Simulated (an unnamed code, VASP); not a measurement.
## Two plane-wave programs on SrTiO3

```
CELL_PARAMETERS angstrom
-3.93640 0.00000 -3.93640
0.00000 -3.93640 -3.93640
-3.93640 -3.93640 0.00000
ATOMIC_POSITIONS crystal
Sr 0.00000 0.00000 0.00000
Sr 0.50000 0.50000 0.50000
Ti 0.25000 0.25000 0.22306
Ti 0.75000 0.75000 0.77694
O 0.00000 0.50000 0.00000
O 0.50000 0.00000 0.50000
O 0.00000 0.50000 0.50000
O 0.50000 0.00000 0.00000
O 0.00000 0.00000 0.50000
O 0.50000 0.50000 0.00000
```

Change from the starting cell: mode 19 (414.3 1/cm) frozen in, largest displacement -0.150 Å.

Alike in both runs: task single point; functional PBE; k mesh 6 × 6 × 6; occupations gaussian, width 0.05 eV; no spin polarisation.

```csv
,VASP,unnamed code
version,VASP 6.6.1,unnamed code
potentials or method,"VASP PAW PBE potentials, release 64 (Sr_sv, Ti_sv, O)","scalar-relativistic, plane waves, PAW"
plane-wave cutoff (eV),520,420
valence electrons in the cell,80,80
```

|  | VASP | unnamed code | unnamed code less VASP |
| --- | --- | --- | --- |
| gap on the k mesh at the Fermi level (eV) | 1.15 | 1.18 | +0.029 |
| least direct gap on the mesh (eV) | 1.15 | 1.18 | +0.029 |
| pressure (GPa) | 2.3 | 1.7 | -0.62 |
| traceless stress, the component that is largest in VASP (GPa) | -2.46 | -2.42 | +0.036 |
| rms of the force components (eV/Å) | 1.198 | 1.184 | -0.0141 |

Atom by atom the forces differ by 0.014 eV/Å (rms over components). The functional is the same, so the differences come from potentials, cutoffs and numerics.

Run times:

|  | VASP | unnamed code |
| --- | --- | --- |
| wall time | not given | 4.3 s |
| run on | 1 core | 2 threads |
| processor | Intel Xeon 6975P-C (Granite Rapids) | Intel Xeon 6975P-C (Granite Rapids) |
| launch command | `mpirun -np 1 vasp_std > vasp.out` | `dft run input.yaml --threads 2 --pin off --max-ram 5120MiB --backend cpu --events-out ev --progress --plain --runs-dir out` |

Each run was timed once on a host shared with other jobs, which can slow it. A time includes anything else that the run computed. The unnamed code was a development build.
